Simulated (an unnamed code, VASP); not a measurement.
**BN: VASP beside the unnamed code**

```
B N
1.0
     2.51789    0.00000    0.00000
    -1.25895    2.18056    0.00000
     0.00000    0.00000    4.16478
B N
2 2
Direct
  0.33333 0.66667 0.99981
  0.66667 0.33333 0.49981
  0.33333 0.66667 0.37419
  0.66667 0.33333 0.87419
```

Change from the starting cell: strained cell.

Alike in both runs: functional r2SCAN; k mesh 9 × 9 × 6; occupations gaussian, width 0.02 eV; no spin polarisation.

The unnamed code relaxed the structure, and its values are those at the end. VASP's run is a single point on that final structure, the one shown.

```csv
,VASP,unnamed code
version,VASP 6.6.1,unnamed code
potentials or method,"VASP PAW PBE potentials, release 64 (B_h, N_h)","scalar-relativistic, plane waves, PAW"
plane-wave cutoff (eV),1460,500
valence electrons in the cell,16,16
```

|  | VASP | unnamed code | unnamed code less VASP |
| --- | --- | --- | --- |
| gap on the k mesh at the Fermi level (eV) | 5.68 | 5.69 | +0.008 |
| least direct gap on the mesh (eV) | 9.15 | 9.14 | -0.001 |
| pressure (GPa) | 12.3 | 12.4 | +0.18 |

VASP's potentials were made for PBE, not for r2SCAN. With one functional, cell and mesh, what is left measures potentials, basis and numerics. The unnamed code's warnings: stress scf threshold loose.

Run times:

- unnamed code: 3.1 s of wall time on 4 threads of an Arm Neoverse V2, started by `dft run input.yaml --threads 4 --pin off --max-ram 10240MiB --backend cpu --events-out ev --progress --plain --runs-dir out`.

Each run was timed once on a shared host, so it is rough. The unnamed code's time covers its whole relaxation, of 4 steps. The unnamed code was a development build.
